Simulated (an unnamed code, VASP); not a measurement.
## Sn in VASP and in the unnamed code

```
Sn
1.0
     4.69147    0.00000    0.00000
    -2.34574    4.06293    0.00000
     0.00000    0.00000    7.71093
Sn
4
Direct
  0.00000 0.00000 0.00007
  0.00000 0.00000 0.37493
  0.33333 0.66667 0.50007
  0.33333 0.66667 0.87493
```

Alike in both runs: functional PBE; k mesh 12 × 12 × 6; occupations gaussian, width 0.1 eV; no spin polarisation.

The unnamed code relaxed the structure, and its values are those at the end. VASP's run is a single point on that final structure, the one shown.

|  | VASP | unnamed code |
| --- | --- | --- |
| version | VASP 6.6.1 | unnamed code |
| potentials or method | VASP PAW PBE potentials, release 64 (Sn_d) | scalar-relativistic, plane waves, PAW |
| plane-wave cutoff (eV) | 520 | 420 |
| valence electrons in the cell | 56 | 56 |

|  | VASP | unnamed code | unnamed code less VASP |
| --- | --- | --- | --- |
| gap on the k mesh at the Fermi level (eV) | none | none | - |
| pressure (GPa) | -0.1 | 0.0 | +0.07 |

A gap of «none» marks a metal or a gap that the smearing closes. The functional is the same, so the differences come from potentials, cutoffs and numerics.

How long it took:

|  | VASP | unnamed code |
| --- | --- | --- |
| wall time | not given | 43 s |
| run on | 1 core | 1 thread |
| processor | Intel Xeon Platinum 8488C (Sapphire Rapids) | Arm Neoverse V2 |
| launch command | `mpirun -np 1 vasp_std > vasp.out` | `dft run input.yaml --threads 1 --pin off --max-ram 2560MiB --backend cpu --events-out ev --progress --plain --runs-dir out` |

Each run was timed once on a shared host, so it is rough. The unnamed code's time covers its whole relaxation, of 2 steps. The unnamed code was a development build. These times show the scale of the cost.
